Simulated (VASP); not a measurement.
Runs of VASP 6.6.1 on ZnSe. The structure is that of space group F-43m (No. 216), or close to it. The cells are those of the table. 

```tsv
task	spin	cell	k mesh	smearing	gap on the mesh (eV)	pressure (GPa)
single point	off	a = 3.786 Å, angles 60.0°, 2 atoms	10 × 10 × 10	gaussian 0.01 eV	1.81	11.6
single point	off	a = 3.845 Å, angles 60.0°, 2 atoms	8 × 8 × 8	gaussian 0.01 eV	(a)	6.5
relaxation of cell and atoms	off	relaxed to 11 GPa from a = 3.858 Å, angles 60.0°, 2 atoms	8 × 8 × 8	gaussian 0.01 eV	1.79	11.0
relaxation of cell and atoms	off	relaxed to 6 GPa from a = 3.937 Å, angles 60.0°, 2 atoms	8 × 8 × 8	gaussian 0.01 eV	1.58	6.0
single point	off	a = 3.956 Å, angles 60.0°, 2 atoms	8 × 8 × 8	tetrahedron	(b)	-0.6
relaxation of cell and atoms	off	relaxed to 5 GPa from a = 3.937 Å, angles 60.0°, 2 atoms	8 × 8 × 8	gaussian 0.01 eV	(c)	5.0
relaxation of cell and atoms	non-collinear, zero start, SOC	relaxed to 11 GPa from a = 3.858 Å, angles 60.0°, 2 atoms	8 × 8 × 8	gaussian 0.01 eV	-	11.0
relaxation of cell and atoms	off	relaxed to 11 GPa from a = 3.786 Å, angles 60.0°, 2 atoms	10 × 10 × 10	gaussian 0.01 eV	1.79	11.0
single point	off	a = 3.737 Å, angles 60.0°, 2 atoms	8 × 8 × 8	gaussian 0.01 eV	1.99	16.6
```

Alike in all rows: level LDA; potentials or basis VASP PAW LDA potentials, release 64 (Zn, Se); cutoff (eV) 500.

Question: Fill in the values left out.

Answer: (a) 1.60; (b) 1.23; (c) 1.53.

Caveats: the cell is relaxed towards a set pressure, so the run minimises the enthalpy, not the energy (at least some runs); the cell stands under pressure (at least some runs).

A k mesh can miss the band edges, and rows without SOC leave out spin-orbit coupling on Se.

Wall time of the runs with 2 atoms in the input: LDA single point (4 runs), 9 to 22 s each; LDA cell relaxation (4 runs), 26 to 91 s each; LDA cell relaxation with spin-orbit coupling, 3.3 min. They ran on one MPI rank of various AMD EPYC and Intel Xeon processors. Launch command of the longest: `mpirun -np 1 vasp_ncl > vasp.out`. The times give a sense of scale, and aren't a controlled comparison. The hosts were shared with other jobs, which can slow a run.
